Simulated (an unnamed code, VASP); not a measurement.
One calculation of Al, two programs

```xyz
2
Lattice="0.0000 -1.9914 -1.9914 -1.9914 0.0000 -1.9914 1.9914 1.9914 -3.9827" Properties=species:S:1:pos:R:3 pbc="T T T"
Al   -0.0153   -0.0153   -4.0133
Al    0.0153    0.0153    0.0306
```

Change from the starting cell: mode 4 (151.9 1/cm) frozen in, largest displacement +0.037 Å.

Alike in both runs: task single point; functional PBE; dispersion D3(BJ); k mesh 24 × 24 × 24; occupations gaussian, width 0.15 eV; no spin polarisation.

```csv
,VASP,unnamed code
version,VASP 6.6.1,unnamed code
potentials or method,"VASP PAW PBE potentials, release 64 (Al)","scalar-relativistic, plane waves, PAW"
plane-wave cutoff (eV),520,420
valence electrons in the cell,6,6
```

|  | VASP | unnamed code | unnamed code less VASP |
| --- | --- | --- | --- |
| gap on the k mesh at the Fermi level (eV) | none | none | - |
| pressure (GPa) | 0.0 | 0.0 | +0.03 |
| traceless stress, the component that is largest in VASP (GPa) | 0.17 | 0.17 | 0.000 |
| rms of the force components (eV/Å) | 0.049 | 0.049 | +0.0001 |

Atom by atom the forces differ by 0.000 eV/Å (rms over components). A gap of «none» marks a metal or a gap that the smearing closes.

Time and hardware:

|  | VASP | unnamed code |
| --- | --- | --- |
| wall time | not given | 44 s |
| run on | 1 core | 2 threads |
| processor | AMD EPYC 9R45 (Zen 5) | Intel Xeon at 2.7 GHz |
| launch command | `mpirun -np 1 vasp_std > vasp.out` | `dft run input.yaml --threads 2 --pin off --max-ram 5120MiB --backend cpu --events-out ev --progress --plain --runs-dir out` |

Each run was timed once on a shared host, so it is rough. A run may also have computed things that aren't shown. The unnamed code was a development build. These times show the scale of the cost.
